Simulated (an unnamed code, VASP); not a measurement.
# GaAs: VASP beside the unnamed code

```xyz
2
Lattice="0.0000 2.9842 2.5366 2.9842 0.0000 2.5366 2.9842 2.9842 0.0000" Properties=species:S:1:pos:R:3 pbc="T T T"
Ga    0.0000    0.0000    0.0000
As    4.4763    4.4763    3.8049
```

Alike in both runs: task single point; functional r2SCAN; k mesh 10 × 10 × 10; occupations gaussian, width 0.05 eV; no spin polarisation.

|  | VASP | unnamed code |
| --- | --- | --- |
| version | VASP 6.6.1 | unnamed code |
| potentials or method | VASP PAW PBE potentials, release 64 (Ga_d, As) | scalar-relativistic, plane waves, PAW |
| plane-wave cutoff (eV) | 520 | 500 |
| valence electrons in the cell | 18 | 28 |

```tsv
	VASP	unnamed code	unnamed code less VASP
gap on the k mesh at the Fermi level (eV)	0.24	0.25	+0.007
least direct gap on the mesh (eV)	0.34	0.36	+0.020
pressure (GPa)	0.1	0.0	-0.11
traceless stress, the component that is largest in VASP (GPa)	5.20	5.23	+0.029
```

VASP's potentials were made for PBE, not for r2SCAN. VASP's potentials hold 18 valence electrons a cell and the unnamed code's 28, so a difference there can come from the potentials and not from the codes.

Cost of the runs:

- unnamed code: 18 s of wall time on 1 thread of an Intel Xeon at 2.7 GHz, started by `dft run input.yaml --threads 1 --pin off --max-ram 2560MiB --backend cpu --events-out ev --progress --plain --runs-dir out`.

Each run was timed once on a host shared with other jobs, which can slow it. A run may also have computed things that aren't shown. The unnamed code was a development build.
